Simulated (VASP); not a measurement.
# SiC (F-43m) in VASP: vibrations by perturbation theory with LDA

Aim: the vibrations by perturbation theory of SiC with LDA.

Program: VASP 6.6.1. These are calculated values, not measurements. Logs are shortened: lines on timing, memory, paths and dates and some standing lists are left out, and cuts for length are marked.

## (1) The cell of the first run

Symmetry: F-43m, No. 216, cubic system. The conventional cell has a = 4.329 Å, b = 4.329 Å, c = 4.329 Å, α = 90.00°, β = 90.00°, γ = 90.00°. Within 2.5 Å of Si (site symmetry -43m) lie 4 C at 1.87 Å. C (site symmetry -43m) has 4 Si at 1.87 Å within 2.5 Å.

## (2) Vibrations by perturbation theory, LDA

INCAR reads:

```
ALGO = Normal
EDIFF = 1E-8
ENCUT = 600
GGA_COMPAT = False
IBRION = 8
ISIF = 2
ISMEAR = 0
LASPH = True
LCHARG = False
LEPSILON = True
LREAL = False
LWAVE = False
NELM = 120
NSW = 1
PREC = Accurate
SIGMA = 0.01
```

KPOINTS reads:

```
k-points
0
Gamma
  10 10 10
```

POSCAR reads:

```
SiC
1.0
    0.0000000000      2.1645570087      2.1645570087
    2.1645570087      0.0000000000      2.1645570087
    2.1645570087      2.1645570087      0.0000000000
Si C
1 1
Direct
    0.7500000000      0.7500000000      0.7500000000
    0.0000000000      0.0000000000      0.0000000000
```

Potentials or basis: VASP PAW LDA potentials, release 64 (Si, C).

Started as:

```console
$ cat potpaw_LDA.64/Si/POTCAR potpaw_LDA.64/C/POTCAR > POTCAR
$ mpirun -np 1 vasp_std > vasp.out
```

OUTCAR:

```text
EDIFF = 1E-8
   ENCUT = 600
   IBRION = 8
   ISIF = 2
   ISMEAR = 0
   LASPH = True
   LEPSILON = True
   LREAL = False
   NELM = 120
   NSW = 1
   PREC = Accurate

 ion  position               nearest neighbor table
   1  0.750  0.750  0.750-   2 1.87   2 1.87   2 1.87   2 1.87
   2  0.000  0.000  0.000-   1 1.87   1 1.87   1 1.87   1 1.87

  LATTYP: Found a face centered cubic cell.
 ALAT       =     4.3291140174

  Lattice vectors:

 A1 = (   0.0000000000,   2.1645570087,   2.1645570087)
 A2 = (   2.1645570087,   0.0000000000,   2.1645570087)
 A3 = (   2.1645570087,   2.1645570087,   0.0000000000)

Analysis of symmetry for initial positions (statically):
=====================================================================
 Subroutine PRICEL returns:
 Original cell was already a primitive cell.

 Routine SETGRP: Setting up the symmetry group for a
 face centered cubic supercell.

 Subroutine GETGRP returns: Found 24 space group operations
 (whereof 24 operations were pure point group operations)
 out of a pool of 48 trial point group operations.

The static configuration has the point symmetry T_d .

Analysis of symmetry for dynamics (positions and initial velocities):
=====================================================================
 Subroutine PRICEL returns:
 Original cell was already a primitive cell.

 Routine SETGRP: Setting up the symmetry group for a
 face centered cubic supercell.

 Subroutine GETGRP returns: Found 24 space group operations
 (whereof 24 operations were pure point group operations)
 out of a pool of 48 trial point group operations.

The dynamic configuration has the point symmetry T_d .

 Subroutine INISYM returns: Found 24 space group operations
 (whereof 24 operations are pure point group operations),
 and found     1 'primitive' translations

----------------------------------------------------------------------------------------

                                     Primitive cell

  volume of cell :      20.2832

  direct lattice vectors                    reciprocal lattice vectors
     0.000000000  2.164557009  2.164557009    -0.230994147  0.230994147  0.230994147
     2.164557009  0.000000000  2.164557009     0.230994147 -0.230994147  0.230994147
     2.164557009  2.164557009  0.000000000     0.230994147  0.230994147 -0.230994147

  length of vectors
     3.061145878  3.061145878  3.061145878     0.400093599  0.400093599  0.400093599

  position of ions in fractional coordinates (direct lattice)
     0.750000000  0.750000000  0.750000000
     0.000000000  0.000000000  0.000000000

  ion indices of the primitive-cell ions
   primitive index   ion index
                 1           1
                 2           2

----------------------------------------------------------------------------------------

 KPOINTS: k-points

Automatic generation of k-mesh.
 Grid dimensions read from file:
 generate k-points for:   10   10   10

 Generating k-lattice:

  Cartesian coordinates                     Fractional coordinates (reciprocal lattice)
    -0.023099415  0.023099415  0.023099415     0.100000000  0.000000000  0.000000000
     0.023099415 -0.023099415  0.023099415     0.000000000  0.100000000  0.000000000
     0.023099415  0.023099415 -0.023099415     0.000000000  0.000000000  0.100000000

  Length of vectors
     0.040009360  0.040009360  0.040009360

  Shift w.r.t. Gamma in fractional coordinates (k-lattice)
     0.000000000  0.000000000  0.000000000

 Subroutine IBZKPT returns following result:
 ===========================================

 Found     47 irreducible k-points:

 Following reciprocal coordinates:
            Coordinates               Weight
  0.000000  0.000000  0.000000      1.000000
  0.100000  0.000000  0.000000      8.000000
  0.200000  0.000000  0.000000      8.000000
  0.300000  0.000000  0.000000      8.000000
  0.400000  0.000000  0.000000      8.000000
  0.500000  0.000000  0.000000      4.000000
[... 16 lines left out ...]
  0.300000  0.300000  0.000000      6.000000
[... 349 lines left out ...]
     2.164557009  0.000000000  2.164557009     0.230994147 -0.230994147  0.230994147
     2.164557009  2.164557009  0.000000000     0.230994147  0.230994147 -0.230994147

 POSITION                                       TOTAL-FORCE (eV/Angst)
 -----------------------------------------------------------------------------------
      3.24684      3.24684      3.24684        -0.000000     -0.000000     -0.000000
      0.00000      0.00000      0.00000         0.000000      0.000000      0.000000
 -----------------------------------------------------------------------------------
    total drift:                                0.000000      0.000000      0.000000

  FREE ENERGIE OF THE ION-ELECTRON SYSTEM (eV)
  ---------------------------------------------------
  free  energy   TOTEN  =       -16.6446328264 eV

  energy  without entropy=      -16.6446328264  energy(sigma->0) =      -16.64463283

 HEAD OF MICROSCOPIC STATIC DIELECTRIC TENSOR (INDEPENDENT PARTICLE, excluding Hartree and local field effects)
 ------------------------------------------------------
           7.294194    -0.000000     0.000000
          -0.000000     7.294194     0.000000
           0.000000    -0.000000     7.294194
 ------------------------------------------------------

 Free energy of the ion-electron system (eV)
  ---------------------------------------------------
  ---------------------------------------------------
  free energy    TOTEN  =        -0.35372983 eV

  energy without entropy =       -0.35372983

------------------------ aborting loop because EDIFF is reached ----------------------------------------

--------------------------------------- Ionic step        2  -------------------------------------------

------------------------ aborting loop because EDIFF is reached ----------------------------------------

--------------------------------------- Ionic step        3  -------------------------------------------

------------------------ aborting loop because EDIFF is reached ----------------------------------------

 PIEZOELECTRIC TENSOR FIELD DIRECTION 3  (e Angst)
 -----------------------------------------------------------------------------
    -0.00064 -1.25075  0.00000           ( -0.00000 -0.05556  0.00000)
    -1.25075 -0.00064  0.00000           ( -0.05556 -0.00000  0.00000)
     0.00000  0.00000  0.00078           (  0.00000  0.00000 -0.00000)

 PIEZOELECTRIC TENSOR FIELD DIRECTION 3  (C/m^2)
 -----------------------------------------------------------------------------
    -0.00051 -0.98797  0.00000
    -0.98797 -0.00051  0.00000
     0.00000  0.00000  0.00061

--------------------------------------- Ionic step        4  -------------------------------------------

------------------------ aborting loop because EDIFF is reached ----------------------------------------

[... ionic steps 5 to 6 ...]

--------------------------------------- Ionic step        7  -------------------------------------------

 Free energy of the ion-electron system (eV)
  ---------------------------------------------------
  ---------------------------------------------------
  free energy    TOTEN  =        -0.12463889 eV

  energy without entropy =       -0.12463889

------------------------ aborting loop because EDIFF is reached ----------------------------------------

 INTERNAL STRAIN TENSOR  FOR ION    2  DIRECTION 1   (eV/Angst):
 -----------------------------------------------------------------------------
    -0.00818  0.00000  0.00000
     0.00000  0.00347 -8.68805
     0.00000 -8.68805  0.00347

 MACROSCOPIC STATIC DIELECTRIC TENSOR (including local field effects in DFT)
 ------------------------------------------------------
           6.970145     0.000000    -0.000000
          -0.000000     6.970145     0.000000
           0.000000    -0.000000     6.970145
 ------------------------------------------------------

 PIEZOELECTRIC TENSOR (including local field effects)  for field in x, y, z        (e  Angst)
          XX          YY          ZZ          XY          YZ          ZX
  --------------------------------------------------------------------------------
  x     0.00000     0.00000    -0.00000     0.00000    -1.24816     0.00000
  y    -0.00000     0.00000    -0.00000     0.00000     0.00000    -1.24816
  z    -0.00000    -0.00000     0.00000    -1.24816     0.00000     0.00000

 PIEZOELECTRIC TENSOR (including local field effects)  for field in x, y, z        (C/m^2)
          XX          YY          ZZ          XY          YZ          ZX
  --------------------------------------------------------------------------------
  x     0.00000     0.00000    -0.00000     0.00000    -0.98592     0.00000
  y    -0.00000     0.00000    -0.00000     0.00000     0.00000    -0.98592
  z    -0.00000    -0.00000     0.00000    -0.98592     0.00000     0.00000

 BORN EFFECTIVE CHARGES (including local field effects) (in |e|, cummulative output)
 ---------------------------------------------------------------------------------
 ion    1
    1     2.71550     0.00000    -0.00000
    2     0.00000     2.71550     0.00000
    3    -0.00000    -0.00000     2.71550
 ion    2
    1    -2.71550    -0.00000     0.00000
    2    -0.00000    -2.71550    -0.00000
    3     0.00000     0.00000    -2.71550

 INTERNAL STRAIN TENSOR FOR ION    2 for displacements in x,y,z  (eV/Angst):
          X           Y           Z          XY          YZ          ZX
  --------------------------------------------------------------------------------
  x    -0.00000     0.00000     0.00000     0.00000    -8.68805     0.00000
  y     0.00000    -0.00000     0.00000     0.00000     0.00000    -8.68805
  z     0.00000     0.00000    -0.00000    -8.68805     0.00000     0.00000

 SECOND DERIVATIVES (NOT SYMMETRIZED)
 ------------------------------------
               1X          1Y          1Z          2X          2Y          2Z
  1X   -19.685964    0.000000    0.000000   19.685964    0.000000    0.000000
  1Y     0.000000  -19.685964    0.000000    0.000000   19.685964    0.000000
  1Z     0.000000    0.000000  -19.685964    0.000000    0.000000   19.685964
  2X    19.686335    0.000000    0.000000  -19.686335    0.000000    0.000000
  2Y     0.000000   19.686335    0.000000    0.000000  -19.686335    0.000000
  2Z     0.000000    0.000000   19.686335    0.000000    0.000000  -19.686335

 Eigenvectors and eigenvalues of the dynamical matrix
 ----------------------------------------------------

   1 f  =   23.914189 THz   150.257283 2PiTHz  797.691491 cm-1    98.901096 meV
             X         Y         Z           dx          dy          dz
      3.246836  3.246836  3.246836     0.000000    0.547314    0.000000
      0.000000  0.000000  0.000000     0.000000   -0.836928    0.000000
[... 21 lines left out ...]
   6 f/i=    0.000103 THz     0.000649 2PiTHz    0.003443 cm-1     0.000427 meV
             X         Y         Z           dx          dy          dz
      3.246836  3.246836  3.246836     0.000000    0.000000    0.836928
      0.000000  0.000000  0.000000     0.000000    0.000000    0.547314

--------------------------------------------------------------------------------------------------------

 MACROSCOPIC STATIC DIELECTRIC TENSOR IONIC CONTRIBUTION
 ------------------------------------------------------
           3.341711     0.000000    -0.000000
           0.000000     3.341711    -0.000000
          -0.000000    -0.000000     3.341711
 ------------------------------------------------------

 ELASTIC MODULI CONTR FROM IONIC RELAXATION (kBar)
 Direction    XX          YY          ZZ          XY          YZ          ZX
 --------------------------------------------------------------------------------
 XX          -0.0000      0.0000      0.0000      0.0000     -0.0000      0.0000
 YY           0.0000     -0.0000      0.0000      0.0000      0.0000      0.0000
 ZZ           0.0000      0.0000     -0.0000      0.0000      0.0000      0.0000
 XY           0.0000      0.0000      0.0000   -277.3853      0.0000      0.0000
 YZ          -0.0000      0.0000      0.0000      0.0000   -277.3853      0.0000
 ZX           0.0000      0.0000      0.0000      0.0000      0.0000   -277.3853
 --------------------------------------------------------------------------------

 PIEZOELECTRIC TENSOR IONIC CONTR  for field in x, y, z        (C/m^2)
          XX          YY          ZZ          XY          YZ          ZX
  --------------------------------------------------------------------------------
  x     0.00000    -0.00000     0.00000    -0.00000     0.90594     0.00000
  y     0.00000    -0.00000    -0.00000     0.00000     0.00000     0.90594
  z    -0.00000     0.00000    -0.00000     0.90594    -0.00000    -0.00000
```

Wall time 1.9 min (1 thread of Intel Xeon (Emerald Rapids), shared host); peak memory 0.21 GiB.

Results:

```yaml
Electronic_dielectric_tensor_diagonal: 6.97
Born_charges_mean_of_the_diagonal: Si +2.72; C -2.72 e
Highest_phonon_frequency_at_Γ_LO-TO_splitting_left_out: 798 cm⁻¹
```

Phonon frequencies in cm⁻¹ (negative: imaginary):
| q point | frequencies |
| --- | --- |
| (0.000, 0.000, 0.000) | 0 0 0 798 798 798 |

Electronic dielectric tensor:
```
6.97 0.00 0.00
0.00 6.97 0.00
0.00 0.00 6.97
```

Born effective charge tensors (e):
atom 1, Si
```
2.72 0.00 0.00
0.00 2.72 0.00
0.00 0.00 2.72
```
atom 2, C
```
-2.72  0.00  0.00
 0.00 -2.72  0.00
 0.00  0.00 -2.72
```
